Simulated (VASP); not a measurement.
# Te2Mo in VASP: notebook

Runs on Te2Mo. Level: PBE+D3(BJ). Tasks: single point.

All numbers are computed with VASP 6.6.1; they aren't measurements. Logs are shortened: lines on timing, memory, paths and dates and some standing lists are left out, and cuts for length are marked.

## 1. The cell of the first run

The cell holds a slab with vacuum, 3 atoms: a = 3.444 Å, b = 3.444 Å, c = 32.000 Å, α = 90.00°, β = 90.00°, γ = 120.00°.

## 2. Single point, PBE+D3(BJ)

The input, INCAR:

```
SYSTEM = Te2Mo
ALGO = Normal
DIPOL = 0.5 0.5 0.500
EDIFF = 1E-6
ENCUT = 400
GGA = PE
GGA_COMPAT = .FALSE.
IDIPOL = 3
ISIF = 2
ISMEAR = 0
IVDW = 12
LASPH = .TRUE.
LCHARG = .FALSE.
LDIPOL = .TRUE.
LREAL = .FALSE.
LWAVE = .FALSE.
NBANDS = 20
NELM = 120
NELMDL = -8
PREC = Accurate
SIGMA = 0.1
```

The input, KPOINTS:

```
k-points
0
G
  15 15 1
  0 0 0
```

The input, POSCAR:

```
Te2Mo
1.0
    3.4444289654      0.0000000000      0.0000000000
   -1.7222144827      2.9829629856      0.0000000000
    0.0000000000      0.0000000000     32.0000000000
Mo Te
1 2
Direct
    0.0000000000      0.0000000000      0.5000000000
    0.3333333333      0.6666666667      0.5586766670
    0.6666666667      0.3333333333      0.4413233330
```

Potentials or basis: VASP PAW PBE potentials, release 64 (Mo_sv, Te).

Command:

```sh
cat potpaw_PBE.64/Mo_sv/POTCAR potpaw_PBE.64/Te/POTCAR > POTCAR
mpirun -np 1 vasp_std > vasp.out
```

OUTCAR:

```text
SYSTEM = Te2Mo
   EDIFF = 1E-6
   ENCUT = 400
   GGA = PE
   ISIF = 2
   ISMEAR = 0
   IVDW = 12
   LASPH = .TRUE.
   LREAL = .FALSE.
   NELM = 120
   NELMDL = -8
   PREC = Accurate
 IVDW          = 12

 ion  position               nearest neighbor table
   1  0.000  0.000  0.500-   2 2.74   3 2.74   3 2.74   2 2.74   3 2.74   2 2.74
   2  0.333  0.667  0.559-   1 2.74   1 2.74   1 2.74
   3  0.667  0.333  0.441-   1 2.74   1 2.74   1 2.74

  LATTYP: Found a hexagonal cell.
 ALAT       =     3.4444289654
 C/A-ratio  =     9.2903643308

  Lattice vectors:

 A1 = (   3.4444289654,   0.0000000000,   0.0000000000)
 A2 = (  -1.7222144827,   2.9829629856,   0.0000000000)
 A3 = (   0.0000000000,   0.0000000000,  32.0000000000)

Analysis of symmetry for initial positions (statically):
=====================================================================
 Subroutine PRICEL returns:
 Original cell was already a primitive cell.

 Routine SETGRP: Setting up the symmetry group for a
 hexagonal supercell.

 Subroutine GETGRP returns: Found 12 space group operations
 (whereof 12 operations were pure point group operations)
 out of a pool of 24 trial point group operations.

The static configuration has the point symmetry D_3d.

Analysis of symmetry for dynamics (positions and initial velocities):
=====================================================================
 Subroutine PRICEL returns:
 Original cell was already a primitive cell.

 Routine SETGRP: Setting up the symmetry group for a
 hexagonal supercell.

 Subroutine GETGRP returns: Found 12 space group operations
 (whereof 12 operations were pure point group operations)
 out of a pool of 24 trial point group operations.

The dynamic configuration has the point symmetry D_3d.

 Subroutine INISYM returns: Found 12 space group operations
 (whereof 12 operations are pure point group operations),
 and found     1 'primitive' translations

----------------------------------------------------------------------------------------

                                     Primitive cell

  volume of cell :     328.7873

  direct lattice vectors                    reciprocal lattice vectors
     3.444428965  0.000000000  0.000000000     0.290323885  0.167618573  0.000000000
    -1.722214483  2.982962986  0.000000000     0.000000000  0.335237147  0.000000000
     0.000000000  0.000000000 32.000000000     0.000000000  0.000000000  0.031250000

[... 89 lines left out ...]
   IBRION =     -1    ionic relax: 0-MD 1-quasi-New 2-CG
   NFREE  =      0    steps in history (QN), initial steepest desc. (CG)
   ISIF   =      2    stress and relaxation
   ISYM   =      2    0-nonsym 1-usesym 2-fastsym
   POTIM  = 0.5000    time-step for ionic-motion
   TEBEG  =    0.0;   TEEND  =   0.0 temperature during run
   PSTRESS=    0.0 pullay stress
   NELECT =      26.0000    total number of electrons
   NUPDOWN=      -1.0000    fix difference up-down
   EMIN   =  10.00;   EMAX   =-10.00  energy-range for DOS
   EFERMI =   0.00;   METHOD = LEGACY
   ISMEAR =     0;   SIGMA  =   0.10  broadening in eV -4-tet -1-fermi 0-gaus
   EFERMI_NEDOS =   21; number of points for ismear=-14 and -15
   IALGO  =     38    algorithm
   IMIX   =      4    mixing-type and parameters
     AMIX     =   0.40;   BMIX     =  1.00
     AMIX_MAG =   1.60;   BMIX_MAG =  1.00
  volume/ion in A,a.u.               =     109.60       739.59
  Fermi-wavevector in a.u.,A,eV,Ry     =   0.702685  1.327883  6.718105  0.493767
  Thomas-Fermi vector in A             =   1.787452
   LORBIT       =      0    0 simple, 1 ext, 2 COOP (PROOUT), +10 PAW based schemes
   GGA     = PE    functional components
   LHFCALC =     F    Hartree Fock is set to
   AEXX    =    0.0000 exact exchange contribution
   IVDW    =    12    specifies the selected vdW correction
   LEPSILON=     F    determine dielectric tensor
   LRPA    =     F    only Hartree local field effects (RPA)
 non-spin polarized calculation
 Gauss-broadening in eV      SIGMA  =   0.10
  energy-cutoff  :      400.00
  volume of cell :      328.79
 maximum number of plane-waves:      6045
 NGX is ok and might be reduce to    24
   NGX = 11   NGY = 11   NGZ =105

 number of electron      26.0000002 magnetization

 dipolmoment           0.000000      0.000000     -0.000000 electrons x Angstroem

 Free energy of the ion-electron system (eV)
  ---------------------------------------------------
  ext. energy  EPLUGINS =         0.00000000
  ---------------------------------------------------
  free energy    TOTEN  =       -17.49215847 eV

  energy without entropy =      -17.48858399  energy(sigma->0) =      -17.49037123

 E-fermi :  -1.2513     XC(G=0):  -2.7420

 val. band max:       -1.3479555188   @ k =   0.2667   0.2667   0.0000
 cond. band min:      -1.2001081460   @ k =   0.2000   0.2000   0.0000
 fundamental gap:      0.1478473727
 Fermi energy:        -1.2512778485

 k-point     1 :       0.0000    0.0000    0.0000
  band No.  band energies     occupation
      1     -62.5544      2.00000
      2     -36.7056      2.00000
      3     -36.5900      2.00000
      4     -36.5900      2.00000
      5     -14.7058      2.00000
      6     -13.9381      2.00000
[... 541 lines left out ...]
     19       3.8187      0.00000
     20       5.3665      0.00000

 [... further k-points ...]

------------------------ aborting loop because EDIFF is reached ----------------------------------------

 vacuum level on the upper side and lower side of the slab       (xc-potential included)        -0.007        -0.007

 Edisp (eV)   -1.22848

 E8    (eV) :    -0.5974

  FORCE on cell =-STRESS in cart. coord.  units (eV):
  Direction    XX          YY          ZZ          XY          YZ          ZX
  --------------------------------------------------------------------------------------
  -------------------------------------------------------------------------------------
  Total      -0.11920    -0.11920    -0.04666    -0.00000    -0.00000    -0.00000
  in kB      -0.58088    -0.58088    -0.22738    -0.00000    -0.00000    -0.00000
  external pressure =       -0.46 kB  Pullay stress =        0.00 kB

 VOLUME and BASIS-vectors are now :
 -----------------------------------------------------------------------------
  energy-cutoff  :      400.00
  volume of cell :      328.79
      direct lattice vectors                 reciprocal lattice vectors
     3.444428965  0.000000000  0.000000000     0.290323885  0.167618573  0.000000000
    -1.722214483  2.982962986  0.000000000     0.000000000  0.335237147  0.000000000
     0.000000000  0.000000000 32.000000000     0.000000000  0.000000000  0.031250000

 POSITION                                       TOTAL-FORCE (eV/Angst)
 -----------------------------------------------------------------------------------
      0.00000      0.00000     16.00000        -0.000000      0.000000      0.000000
     -0.00000      1.98864     17.87765        -0.000000      0.000000      0.017504
      1.72221      0.99432     14.12235         0.000000     -0.000000     -0.017504
 -----------------------------------------------------------------------------------
    total drift:                               -0.000000      0.000000      0.000000

  FREE ENERGIE OF THE ION-ELECTRON SYSTEM (eV)
  ---------------------------------------------------
  free  energy   TOTEN  =       -18.7206363944 eV

  energy  without entropy=      -18.7170619123  energy(sigma->0) =      -18.71884915

 vacuum level on the upper side and lower side of the slab         2.923         2.923
```

OSZICAR:

```text
N       E                     dE             d eps       ncg     rms          rms(c)
DAV:   1     0.117402157568E+03    0.11740E+03   -0.10926E+04  1512   0.764E+02
DAV:   2    -0.843962987665E+01   -0.12584E+03   -0.12317E+03  1536   0.171E+02
DAV:   3    -0.179443065500E+02   -0.95047E+01   -0.93555E+01  1544   0.418E+01
[... 17 lines left out ...]
DAV:  21    -0.174921254879E+02   -0.35531E-04   -0.10494E-06  1096   0.521E-03    0.508E-03
DAV:  22    -0.174921466587E+02   -0.21171E-04   -0.40352E-07  1028   0.199E-03    0.378E-03
DAV:  23    -0.174921533635E+02   -0.67048E-05   -0.15134E-07   976   0.181E-03    0.114E-03
DAV:  24    -0.174921575813E+02   -0.42178E-05   -0.88051E-08   912   0.111E-03    0.487E-04
DAV:  25    -0.174921584726E+02   -0.89129E-06   -0.10046E-08   856   0.397E-04
   1 F= -.18720636E+02 E0= -.18718849E+02  d E =-.357448E-02
```

It took 4.7 min on 1 thread of Intel Xeon 8481C, shared host; peak memory 0.41 GiB.

What came out:

```yaml
Free_energy: -18.7206 eV
Largest_force: 0.018 eV/Å
Band_gap_on_the_k_mesh: zero (bands 13 and 14 overlap by 0.07 eV)
Dispersion_energy_per_atom: -0.409 eV
```

Forces on the atoms (eV/Å):
```
Mo   0.000  0.000  0.000
Te   0.000  0.000  0.018
Te   0.000  0.000 -0.018
```

Caveat: spin-orbit coupling is left out, which moves the levels of the heavy elements.

## 3. Single point, PBE+D3(BJ)

This run uses another cell than the first one.

The input, INCAR:

```
ALGO = Normal
DIPOL = 0.5 0.5 0.500
EDIFF = 1E-6
ENCUT = 400
GGA = PE
GGA_COMPAT = F
IDIPOL = 3
ISIF = 2
ISMEAR = 0
IVDW = 12
LASPH = T
LCHARG = T
LDIPOL = T
LELF = T
LREAL = F
LVACPOTAV = T
LVHAR = T
LWAVE = F
NBANDS = 20
NELM = 120
NELMDL = -8
PREC = Accurate
SIGMA = 0.1
```

The input, KPOINTS:

```
k-points
0
Gamma
  6 6 1
```

The input, POSCAR:

```
Te2Mo
1.0
    3.9704438400      0.0000000000      0.0000000000
   -1.9852219200      3.4385052297      0.0000000000
    0.0000000000      0.0000000000     32.0000000000
Mo Te
1 2
Direct
    0.0000000000      0.0000000000      0.5000000000
    0.3333333333      0.6666666667      0.5526183728
    0.6666666667      0.3333333333      0.4473816272
```

Potentials or basis: VASP PAW PBE potentials, release 64 (Mo_sv, Te).

Command:

```sh
cat potpaw_PBE.64/Mo_sv/POTCAR potpaw_PBE.64/Te/POTCAR > POTCAR
mpirun -np 1 vasp_std > vasp.out
```

Run time: 2.2 min. Hardware: 1 thread of Intel Xeon (Emerald Rapids), shared host; peak memory 0.42 GiB.

It converged, with:

| Property | Result |
| --- | --- |
| Free energy | -17.9436 eV |
| Largest force | 0.522 eV/Å |
| Band gap on the k mesh | 0.10 eV (least direct gap 0.35 eV) |
| Dispersion energy per atom | -0.368 eV |
| Ionisation potential of the upper face | 4.78 eV |

Forces in eV/Å, atoms in the order of the input:
```
Mo   0.000  0.000  0.000
Te   0.000  0.000 -0.522
Te   0.000  0.000  0.522
```

Levels at points of the mesh, in eV from the valence-band top:
| k point | band 11 | band 12 | band 13 | band 14 | band 15 | band 16 |
| --- | --- | --- | --- | --- | --- | --- |
| (0.00, 0.00, 0.00) | -0.61 | -0.61 | -0.01 | 0.34 | 0.34 | 3.01 |
| (0.50, 0.00, 0.00) | -1.74 | -1.13 | -0.79 | 0.10 | 0.53 | 2.83 |

Caveat: spin-orbit coupling is left out, which moves the levels of the heavy elements.

The gap in the log of VASP goes by the Fermi energy; the results here count the filled bands.